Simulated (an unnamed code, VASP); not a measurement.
## B2P in VASP and in the unnamed code

```
B P
1.0
    -1.54332    1.54332    5.55595
     1.54332   -1.54332    5.55595
     1.54332    1.54332   -5.55595
B P
4 2
Direct
  0.41878 0.41878 0.00000
  0.16878 0.66878 0.50000
  0.33122 0.83122 0.50000
  0.58122 0.58122 0.00000
  0.00000 0.00000 0.00000
  0.75000 0.25000 0.50000
```

Alike in both runs: task relaxation of cell and atoms; functional PBE; k mesh 16 × 16 × 16; occupations gaussian, width 0.1 eV; no spin polarisation.

|  | VASP | unnamed code |
| --- | --- | --- |
| version | VASP 6.6.1 | unnamed code |
| potentials or method | VASP PAW PBE potentials, release 64 (B, P) | scalar-relativistic, plane waves, PAW |
| plane-wave cutoff (eV) | 600 | 420 |
| valence electrons in the cell | 22 | 22 |

VASP gave:

```
gap on the k mesh at the Fermi level, each at its own relaxed structure (eV)  : none
relaxed volume (Å³/atom)                                                      : 8.86
relaxed length of the cell vector where the two differ most in proportion (Å) : 5.924
```

Problem. Which values does the unnamed code return?

Solution. gap on the k mesh at the Fermi level, each at its own relaxed structure (eV): none; relaxed volume (Å³/atom): 8.87; relaxed length of the cell vector where the two differ most in proportion (Å): 5.920.

A gap of «none» marks a metal or a gap that the smearing closes.

Time and hardware:

|  | VASP | unnamed code |
| --- | --- | --- |
| wall time | not given | 121 s |
| run on | 1 core | 1 thread |
| processor | Intel Xeon Platinum 8259CL (Skylake/Cascade Lake) | Arm Neoverse V1 |
| launch command | `mpirun -np 1 vasp_std > vasp.out` | `dft run input.yaml --threads 1 --pin off --max-ram 2560MiB --backend cpu --events-out ev --progress --plain --runs-dir out` |

Each run was timed once on a host shared with other jobs, which can slow it. The unnamed code's time covers its whole relaxation, of 7 steps. The unnamed code was a development build.
